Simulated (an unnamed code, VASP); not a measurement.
**Two plane-wave programs on Si4O7**

File INCAR:

```
SYSTEM = Si4O7
ALGO = Normal
EDIFF = 1E-6
ENCUT = 520
GGA = PE
ISIF = 2
ISMEAR = 0
LASPH = .True.
LCHARG = .True.
LELF = .True.
LREAL = .False.
LVHAR = .True.
LWAVE = .False.
NBANDS = 40
NELM = 60
PREC = Accurate
SIGMA = 0.05
```

Contents of KPOINTS:

```
k-points
0
Gamma
  4 4 4
  0 0 0
```

The input POSCAR:

```
Si4O7
1.0
    5.0799801732      0.0000000000      0.0000000000
    0.0000000000      5.0799801732      0.0000000000
    0.0000000000      0.0000000000      7.0914769300
Si O
4 7
Direct
    0.2944292339      0.2944292339      0.0000000000
    0.2055707661      0.7944292339      0.2500000000
    0.7055707661      0.7055707661      0.5000000000
    0.7944292339      0.2055707661      0.7500000000
    0.4053663613      0.7409644515      0.4248320116
    0.7590355485      0.9053663613      0.6748320116
    0.5946336387      0.2590355485      0.9248320116
    0.7409644515      0.4053663613      0.5751679884
    0.9826438763      0.9524507641      0.2905504174
    0.2590355485      0.5946336387      0.0751679884
    0.0946336387      0.2409644515      0.8251679884
```

Input for the unnamed code:

```yaml
crystal:
  lattice:
    - [5.0799801732, 0.0, 0.0]
    - [0.0, 5.0799801732, 0.0]
    - [0.0, 0.0, 7.09147693]
  atoms:
    - { symbol: Si, position: [0.2944292339, 0.2944292339, 0.0] }
    - { symbol: Si, position: [0.2055707661, 0.7944292339, 0.25] }
    - { symbol: Si, position: [0.7055707661, 0.7055707661, 0.5] }
    - { symbol: Si, position: [0.7944292339, 0.2055707661, 0.75] }
    - { symbol: O, position: [0.4053663613, 0.7409644515, 0.4248320116] }
    - { symbol: O, position: [0.7590355485, 0.9053663613, 0.6748320116] }
    - { symbol: O, position: [0.5946336387, 0.2590355485, 0.9248320116] }
    - { symbol: O, position: [0.7409644515, 0.4053663613, 0.5751679884] }
    - { symbol: O, position: [0.9826438763, 0.9524507641, 0.2905504174] }
    - { symbol: O, position: [0.2590355485, 0.5946336387, 0.0751679884] }
    - { symbol: O, position: [0.0946336387, 0.2409644515, 0.8251679884] }
basis:
  ecutwfc: 420
kpoints:
  mp_grid: { grid: [4, 4, 4] }
hamiltonian:
  xc: pbe
  pseudopotentials: { kind: paw, paw: { folder: soft_1 } }
scf:
  occupations: { method: gaussian, width: 0.05 }
output:
  forces: true
  stress: true
  eigenvalues: true
  write_density: true
  write_potential: true
  elf: true
  volumetric_format: npy
```

Change from the starting cell: O vacancy; atom 9 moved 0.375 of the way to it and +0.450 Å across, host rigid.

Alike in both runs: task single point; functional PBE; k mesh 4 × 4 × 4; occupations gaussian, width 0.05 eV; no spin polarisation.

|  | VASP | unnamed code |
| --- | --- | --- |
| version | VASP 6.6.1 | unnamed code |
| potentials or method | VASP PAW PBE potentials, release 64 (Si, O) | scalar-relativistic, plane waves, PAW |
| plane-wave cutoff (eV) | 520 | 420 |
| valence electrons in the cell | 58 | 58 |

```tsv
	VASP	unnamed code	unnamed code less VASP
gap on the k mesh at the Fermi level (eV)	0.60	0.60	-0.005
least direct gap on the mesh (eV)	0.97	0.96	-0.004
pressure (GPa)	3.8	3.7	-0.05
traceless stress, the component that is largest in VASP (GPa)	-7.50	-7.42	+0.084
rms of the force components (eV/Å)	2.697	2.681	-0.0165
```

Atom by atom the forces differ by 0.022 eV/Å (rms over components).

Run times:

|  | unnamed code | VASP |
| --- | --- | --- |
| wall time | 6.5 s | not given |
| run on | 4 threads | 1 core |
| processor | Intel Xeon Platinum 8488C (Sapphire Rapids) | Intel Xeon 8259CL |
| launch command | `dft run input.yaml --threads 4 --pin off --max-ram 8192MiB --backend cpu --events-out ev --progress --plain --runs-dir out` | `mpirun -np 1 vasp_std > vasp.out` |

Each run was timed once on a shared host, so it is rough. A time includes anything else that the run computed. The unnamed code was a development build. These times show the scale of the cost.
